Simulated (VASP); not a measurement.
# Ba in VASP: single point with PBE

Aim: the single point of Ba with PBE.

Everything below comes from runs of VASP 6.6.1. Logs are shortened: lines on timing, memory, paths and dates and some standing lists are left out, and cuts for length are marked.

## Step 1: The cell of the first run

The cell holds a sheet with vacuum, 1 atom: a = 4.162 Å, b = 4.107 Å, c = 23.800 Å, α = 90.00°, β = 90.00°, γ = 90.00°.

The cell was generated, and may not be a known phase.

## Step 2: Single point, PBE

INCAR reads:

```
SYSTEM = Ba
ALGO = Normal ; DIPOL = 0.5 0.5 0.294
EDIFF = 1E-6 ; ENCUT = 400
GGA = PE ; GGA_COMPAT = .False.
IDIPOL = 3 ; ISIF = 2
ISMEAR = 0 ; LASPH = .True.
LCHARG = .False. ; LDIPOL = .True.
LREAL = .False. ; LWAVE = .False.
NBANDS = 11 ; NELM = 120
NELMDL = -8 ; PREC = Accurate
SIGMA = 0.1
```

KPOINTS reads:

```
k-points
0
Gamma
  6 4 1
  0 0 0
```

POSCAR reads:

```
Ba
1.0
    4.1623354191      0.0000000000      0.0000000000
    0.0000000000      4.1070056931      0.0000000000
    0.0000000000      0.0000000000     23.8000000000
Ba
1
Direct
    0.0000000000      0.5000000000      0.2941176471
```

Potentials or basis: VASP PAW PBE potentials, release 64 (Ba_sv).

Run with:

```console
cat potpaw_PBE.64/Ba_sv/POTCAR > POTCAR
mpirun -np 1 vasp_std > vasp.out
```

OUTCAR:

```text
SYSTEM = Ba
   EDIFF = 1E-6
   ENCUT = 400
   GGA = PE
   ISIF = 2
   ISMEAR = 0
   LASPH = .True.
   LREAL = .False.
   NELM = 120
   NELMDL = -8
   PREC = Accurate

 ion  position               nearest neighbor table
   1  0.000  0.500  0.294-

  LATTYP: Found a simple orthorhombic cell.
 ALAT       =     4.1070056931
 B/A-ratio  =     1.0134720354
 C/A-ratio  =     5.7949761404

  Lattice vectors:

 A1 = (   0.0000000000,  -4.1070056931,   0.0000000000)
 A2 = (   4.1623354191,   0.0000000000,   0.0000000000)
 A3 = (   0.0000000000,   0.0000000000,  23.8000000000)

Analysis of symmetry for initial positions (statically):
=====================================================================
 Subroutine PRICEL returns:
 Original cell was already a primitive cell.

 Routine SETGRP: Setting up the symmetry group for a
 simple orthorhombic supercell.

 Subroutine GETGRP returns: Found  8 space group operations
 (whereof  4 operations were pure point group operations)
 out of a pool of  8 trial point group operations.

The static configuration has the point symmetry C_2v.
 The point group associated with its full space group is D_2h.

Analysis of symmetry for dynamics (positions and initial velocities):
=====================================================================
 Subroutine PRICEL returns:
 Original cell was already a primitive cell.

 Routine SETGRP: Setting up the symmetry group for a
 simple orthorhombic supercell.

 Subroutine GETGRP returns: Found  8 space group operations
 (whereof  4 operations were pure point group operations)
 out of a pool of  8 trial point group operations.

The dynamic configuration has the point symmetry C_2v.
 The point group associated with its full space group is D_2h.

 Subroutine INISYM returns: Found  8 space group operations
 (whereof  4 operations are pure point group operations),
 and found     1 'primitive' translations

----------------------------------------------------------------------------------------

                                     Primitive cell

  volume of cell :     406.8547

  direct lattice vectors                    reciprocal lattice vectors
     4.162335419  0.000000000  0.000000000     0.240249739  0.000000000  0.000000000
     0.000000000  4.107005693  0.000000000     0.000000000  0.243486392  0.000000000
     0.000000000  0.000000000 23.800000000     0.000000000  0.000000000  0.042016807

  length of vectors
     4.162335419  4.107005693 23.800000000     0.240249739  0.243486392  0.042016807

  position of ions in fractional coordinates (direct lattice)
     0.000000000  0.500000000  0.294117647

  ion indices of the primitive-cell ions
   primitive index   ion index
                 1           1

----------------------------------------------------------------------------------------

 KPOINTS: k-points

Automatic generation of k-mesh.
 Grid dimensions read from file:
 generate k-points for:    6    4    1

 Generating k-lattice:

  Cartesian coordinates                     Fractional coordinates (reciprocal lattice)
     0.040041623  0.000000000  0.000000000     0.166666667  0.000000000  0.000000000
     0.000000000  0.060871598  0.000000000     0.000000000  0.250000000  0.000000000
     0.000000000  0.000000000  0.042016807     0.000000000  0.000000000  1.000000000

  Length of vectors
     0.040041623  0.060871598  0.042016807

  Shift w.r.t. Gamma in fractional coordinates (k-lattice)
     0.000000000  0.000000000  0.000000000

 Subroutine IBZKPT returns following result:
 ===========================================

 Found     12 irreducible k-points:

 Following reciprocal coordinates:
            Coordinates               Weight
  0.000000  0.000000  0.000000      1.000000
  0.166667  0.000000  0.000000      2.000000
  0.333333  0.000000  0.000000      2.000000
  0.500000  0.000000  0.000000      1.000000
  0.000000  0.250000  0.000000      2.000000
  0.166667  0.250000  0.000000      4.000000
  0.333333  0.250000  0.000000      4.000000
  0.500000  0.250000  0.000000      2.000000
  0.000000  0.500000  0.000000      1.000000
  0.166667  0.500000  0.000000      2.000000
  0.333333  0.500000  0.000000      2.000000
  0.500000  0.500000  0.000000      1.000000
   k-points           NKPTS =     12   k-points in BZ     NKDIM =     12   number of bands    NBANDS=     11
   number of dos      NEDOS =    301   number of ions     NIONS =      1
   total plane-waves  NPLWV = 125440
   dimension x,y,z NGX =    28 NGY =   28 NGZ =  160
   dimension x,y,z NGXF=    56 NGYF=   56 NGZF=  320
   ions per type =               1
   NGX,Y,Z   is equivalent  to a cutoff of  11.18, 11.33, 11.18 a.u.
   NGXF,Y,Z  is equivalent  to a cutoff of  22.37, 22.67, 22.35 a.u.
 SYSTEM =  Ba
   PREC   = accura    normal or accurate (medium, high low for compatibility)
   ISTART =      0    job   : 0-new  1-cont  2-samecut
   ICHARG =      2    charge: 1-file 2-atom 10-const
   ISPIN  =      1    spin polarized calculation?
   LNONCOLLINEAR =      F non collinear calculations
   LSORBIT =      F    spin-orbit coupling
   LASPH  =      T    aspherical Exc in radial PAW
   ENCUT  =  400.0 eV  29.40 Ry    5.42 a.u.   6.79  6.70 38.81*2*pi/ulx,y,z
   NELM   =    120;   NELMIN=  2; NELMDL= -8     # of ELM steps
   EDIFF  = 0.1E-05   stopping-criterion for ELM
   LREAL  =      F    real-space projection
   EDIFFG = 0.1E-04   stopping-criterion for IOM
   NSW    =      0    number of steps for IOM
   IBRION =     -1    ionic relax: 0-MD 1-quasi-New 2-CG
   NFREE  =      0    steps in history (QN), initial steepest desc. (CG)
   ISIF   =      2    stress and relaxation
   ISYM   =      2    0-nonsym 1-usesym 2-fastsym
   POTIM  = 0.5000    time-step for ionic-motion
   TEBEG  =    0.0;   TEEND  =   0.0 temperature during run
   PSTRESS=    0.0 pullay stress
   NELECT =      10.0000    total number of electrons
   NUPDOWN=      -1.0000    fix difference up-down
   EMIN   =  10.00;   EMAX   =-10.00  energy-range for DOS
   EFERMI =   0.00;   METHOD = LEGACY
   ISMEAR =     0;   SIGMA  =   0.10  broadening in eV -4-tet -1-fermi 0-gaus
   EFERMI_NEDOS =   21; number of points for ismear=-14 and -15
   IALGO  =     38    algorithm
   IMIX   =      4    mixing-type and parameters
     AMIX     =   0.40;   BMIX     =  1.00
     AMIX_MAG =   1.60;   BMIX_MAG =  1.00
  volume/ion in A,a.u.               =     406.85      2745.59
  Fermi-wavevector in a.u.,A,eV,Ry     =   0.475987  0.899485  3.082585  0.226564
  Thomas-Fermi vector in A             =   1.471131
   LORBIT       =      0    0 simple, 1 ext, 2 COOP (PROOUT), +10 PAW based schemes
   GGA     = PE    functional components
   LHFCALC =     F    Hartree Fock is set to
   AEXX    =    0.0000 exact exchange contribution
   IVDW    =     0    specifies the selected vdW correction
   LEPSILON=     F    determine dielectric tensor
   LRPA    =     F    only Hartree local field effects (RPA)
 non-spin polarized calculation
 Gauss-broadening in eV      SIGMA  =   0.10
  energy-cutoff  :      400.00
  volume of cell :      406.85
 maximum number of plane-waves:      7418
 NGX is ok and might be reduce to    28

 number of electron      10.0000000 magnetization

 dipolmoment           0.000000      0.000000     -0.000000 electrons x Angstroem

 number of electron       9.9999999 magnetization

 dipolmoment           0.000000      0.000000      0.000000 electrons x Angstroem

 Free energy of the ion-electron system (eV)
  ---------------------------------------------------
  ext. energy  EPLUGINS =         0.00000000
  ---------------------------------------------------
  free energy    TOTEN  =        -1.02914505 eV

  energy without entropy =       -1.01607490  energy(sigma->0) =       -1.02260997

 E-fermi :  -1.6103     XC(G=0):  -1.7954

 val. band max:       -1.6575899526   @ k =   0.5000   0.2500   0.0000
 cond. band min:      -1.5589631949   @ k =   0.0000   0.0000   0.0000
 fundamental gap:      0.0986267576
 Fermi energy:        -1.6102594352

 k-point     1 :       0.0000    0.0000    0.0000
  band No.  band energies     occupation
      1     -31.2734      2.00000
      2     -16.6003      2.00000
      3     -16.1401      2.00000
      4     -16.1055      2.00000
      5      -3.6914      2.00000
      6      -1.5590      0.46818
      7      -1.3145      0.00003
      8      -1.2676      0.00000
      9       0.5966      0.00000
     10       0.8159      0.00000
     11       1.1757      0.00000

 k-point     2 :       0.1667    0.0000    0.0000
  band No.  band energies     occupation
      1     -31.2658      2.00000
      2     -16.5880      2.00000
      3     -16.2557      2.00000
      4     -16.0958      2.00000
      5      -3.3276      2.00000
      6      -1.3250      0.00005
      7      -1.3247      0.00005
      8      -1.0103      0.00000
      9       0.5657      0.00000
     10       0.8215      0.00000
     11       1.2541      0.00000

 k-point     3 :       0.3333    0.0000    0.0000
  band No.  band energies     occupation
      1     -31.2504      2.00000
      2     -16.5632      2.00000
      3     -16.4757      2.00000
      4     -16.0763      2.00000
      5      -2.5177      2.00000
      6      -1.5219      0.21168
      7      -0.9500      0.00000
      8      -0.3814      0.00000
      9       0.5597      0.00000
     10       1.0757      0.00000
     11       1.5088      0.00000

 k-point     4 :       0.5000    0.0000    0.0000
  band No.  band energies     occupation
      1     -31.2426      2.00000
      2     -16.5807      2.00000
      3     -16.5507      2.00000
      4     -16.0664      2.00000
      5      -1.9560      2.00000
      6      -1.6835      1.69967
      7      -0.7393      0.00000
      8      -0.4185      0.00000
      9       0.7625      0.00000
     10       0.8900      0.00000
     11       1.5967      0.00000

 k-point     5 :       0.0000    0.2500    0.0000
  band No.  band energies     occupation
      1     -31.2555      2.00000
      2     -16.5723      2.00000
      3     -16.3608      2.00000
      4     -16.1174      2.00000
      5      -2.9232      2.00000
      6      -1.3930      0.00212
      7      -1.0925      0.00000
      8      -0.6316      0.00000
      9       0.4992      0.00000
     10       1.1108      0.00000
     11       1.3417      0.00000

 k-point     6 :       0.1667    0.2500    0.0000
  band No.  band energies     occupation
      1     -31.2479      2.00000
      2     -16.5605      2.00000
      3     -16.3487      2.00000
      4     -16.2299      2.00000
      5      -2.5626      2.00000
      6      -1.3006      0.00001
      7      -0.7299      0.00000
      8      -0.5407      0.00000
      9       0.2554      0.00000
     10       0.6893      0.00000
     11       1.0325      0.00000

 k-point     7 :       0.3333    0.2500    0.0000
  band No.  band energies     occupation
      1     -31.2327      2.00000
      2     -16.5366      2.00000
      3     -16.4453      2.00000
      4     -16.3231      2.00000
      5      -1.9250      1.99999
      6      -1.2329      0.00000
      7      -0.5428      0.00000
      8      -0.2106      0.00000
      9      -0.0770      0.00000
     10       0.6342      0.00000
     11       1.5206      0.00000

 k-point     8 :       0.5000    0.2500    0.0000
  band No.  band energies     occupation
      1     -31.2250      2.00000
      2     -16.5478      2.00000
      3     -16.5246      2.00000
      4     -16.3107      2.00000
      5      -1.6576      1.49673
      6      -1.3239      0.00005
      7      -0.6974      0.00000
      8      -0.2076      0.00000
      9       0.1236      0.00000
     10       1.1089      0.00000
     11       2.2027      0.00000

 k-point     9 :       0.0000    0.5000    0.0000
  band No.  band energies     occupation
      1     -31.2373      2.00000
      2     -16.5988      2.00000
      3     -16.5440      2.00000
      4     -16.0946      2.00000
      5      -1.8938      1.99994
      6      -1.6976      1.78331
      7      -0.6770      0.00000
      8      -0.3660      0.00000
      9       0.6158      0.00000
     10       0.9536      0.00000
     11       1.5331      0.00000

 k-point    10 :       0.1667    0.5000    0.0000
  band No.  band energies     occupation
      1     -31.2299      2.00000
      2     -16.5841      2.00000
      3     -16.5326      2.00000
      4     -16.2043      2.00000
      5      -1.5390      0.31372
      6      -1.3019      0.00001
      7      -1.2427      0.00000
      8      -0.1589      0.00000
      9       0.2784      0.00000
     10       0.8685      0.00000
     11       1.9135      0.00000

 k-point    11 :       0.3333    0.5000    0.0000
  band No.  band energies     occupation
      1     -31.2149      2.00000
      2     -16.5544      2.00000
      3     -16.5097      2.00000
      4     -16.4139      2.00000
      5      -2.0071      2.00000
      6      -1.1482      0.00000
      7      -0.5137      0.00000
      8      -0.1180      0.00000
      9       0.6813      0.00000
     10       1.3762      0.00000
     11       2.6136      0.00000

 k-point    12 :       0.5000    0.5000    0.0000
  band No.  band energies     occupation
      1     -31.2073      2.00000
      2     -16.5394      2.00000
      3     -16.5143      2.00000
      4     -16.4981      2.00000
      5      -2.3074      2.00000
      6      -0.8899      0.00000
      7      -0.8167      0.00000
      8       0.3103      0.00000
      9       1.7028      0.00000
     10       1.7224      0.00000
     11       2.4818      0.00000

------------------------ aborting loop because EDIFF is reached ----------------------------------------

 vacuum level on the upper side and lower side of the slab       (xc-potential included)        -0.005        -0.005

  FORCE on cell =-STRESS in cart. coord.  units (eV):
  Direction    XX          YY          ZZ          XY          YZ          ZX
  --------------------------------------------------------------------------------------
  -------------------------------------------------------------------------------------
  Total        0.0077249     -0.0307413     -0.0044308      0.0000000      0.0000000      0.0000000
  in kB        0.0304204     -0.1210580     -0.0174484      0.0000000      0.0000000      0.0000000
  external PRESSURE =      -0.0360287 kB  Pullay stress =       0.0000000 kB

 VOLUME and BASIS-vectors are now :
 -----------------------------------------------------------------------------
  energy-cutoff  :      400.00
  volume of cell :      406.85
      direct lattice vectors                 reciprocal lattice vectors
     4.162335419  0.000000000  0.000000000     0.240249739  0.000000000  0.000000000
     0.000000000  4.107005693  0.000000000     0.000000000  0.243486392  0.000000000
     0.000000000  0.000000000 23.800000000     0.000000000  0.000000000  0.042016807

 POSITION                                       TOTAL-FORCE (eV/Angst)
 -----------------------------------------------------------------------------------
      0.00000      2.05350      7.00000         0.000000      0.000000      0.000000
 -----------------------------------------------------------------------------------
    total drift:                               -0.000000      0.000000      0.000011

  FREE ENERGIE OF THE ION-ELECTRON SYSTEM (eV)
  ---------------------------------------------------
  free  energy   TOTEN  =        -1.0291450488 eV

  energy  without entropy=       -1.0160748960  energy(sigma->0) =       -1.02260997

 vacuum level on the upper side and lower side of the slab         0.734         0.734
```

Wall time 59 s (1 thread of Intel Xeon 8481C, shared host); peak memory 0.34 GiB.

What came out:

```yaml
Free_energy: -1.0291 eV
Band_gap_on_the_k_mesh: zero (bands 5 and 6 overlap by 0.16 eV)
```

Levels at points of the mesh, in eV from the Fermi level:
```tsv
k point	band 3	band 4	band 5	band 6	band 7	band 8
(0.00, 0.00, 0.00)	-14.53	-14.50	-2.08	0.05	0.30	0.34
(0.50, 0.00, 0.00)	-14.94	-14.46	-0.35	-0.07	0.87	1.19
(0.00, 0.50, 0.00)	-14.93	-14.48	-0.28	-0.09	0.93	1.24
(0.50, 0.50, 0.00)	-14.90	-14.89	-0.70	0.72	0.79	1.92
```

Caveat: the k points lie up to 0.38 Å⁻¹ apart; spin-orbit coupling is left out, which moves the levels of the heavy elements.

The gap in the log of VASP goes by the Fermi energy; the results here count the filled bands.